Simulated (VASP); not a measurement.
Wanted: the native input for a VASP 6.6.1 run.

```yaml
Task: single point
Functional: PBEsol
Potentials_or_basis: VASP PAW PBE potentials, release 64 (Pd)
Cutoff: 500 eV
k_mesh: 8 × 8 × 8
Occupations: gaussian, width 0.1 eV
Spin: no spin polarisation
Dipole_correction: no
Further_INCAR_settings: ALGO = Normal; EDIFF = 1e-06; NBANDS = 11
```

The structure of Pd lies in POSCAR:

```
Pd
1.0
   -1.6659081341      1.6659081341      1.6659081341
    1.6659081341     -1.6659081341      1.6659081341
    1.6659081341      1.6659081341     -1.6659081341
Pd
1
Direct
    0.0000000000      0.0000000000      0.0000000000
```

This cell differs from its parent crystal: Zr replaced by Pd, lengths x 0.877, strained.

One way to write it, as run:

INCAR

```
SYSTEM = Pd
ALGO = Normal ; EDIFF = 1E-6
ENCUT = 500 ; GGA = PS
GGA_COMPAT = .FALSE. ; ISIF = 2
ISMEAR = 0 ; LASPH = .TRUE.
LCHARG = .FALSE. ; LREAL = .FALSE.
LWAVE = .FALSE. ; NBANDS = 11
NELM = 120 ; PREC = Accurate
SIGMA = 0.1
```

KPOINTS

```
k-points
0
G
  8 8 8
  0 0 0
```

Potentials or basis: VASP PAW PBE potentials, release 64 (Pd).

Launch:

```sh
$ cat potpaw_PBE.64/Pd/POTCAR > POTCAR
$ mpirun -np 1 vasp_std > vasp.out
```

It gave:

```json
{
  "Pressure": "-24.2 GPa",
  "Band gap on the k mesh": "zero (band 5 reaches 6.65 eV, above the bottom of band 6 at 5.61 eV)"
}
```

Caveat: the cell differs from its parent crystal (Zr replaced by Pd, lengths x 0.877, strained); the PAW data sets were made with another functional, which shifts forces and pressure a little.

Run time: 4.4 s on 1 thread of Intel(R) Xeon(R) Platinum 8488C (Sapphire Rapids), on a shared host, peak memory 0.13 GiB.
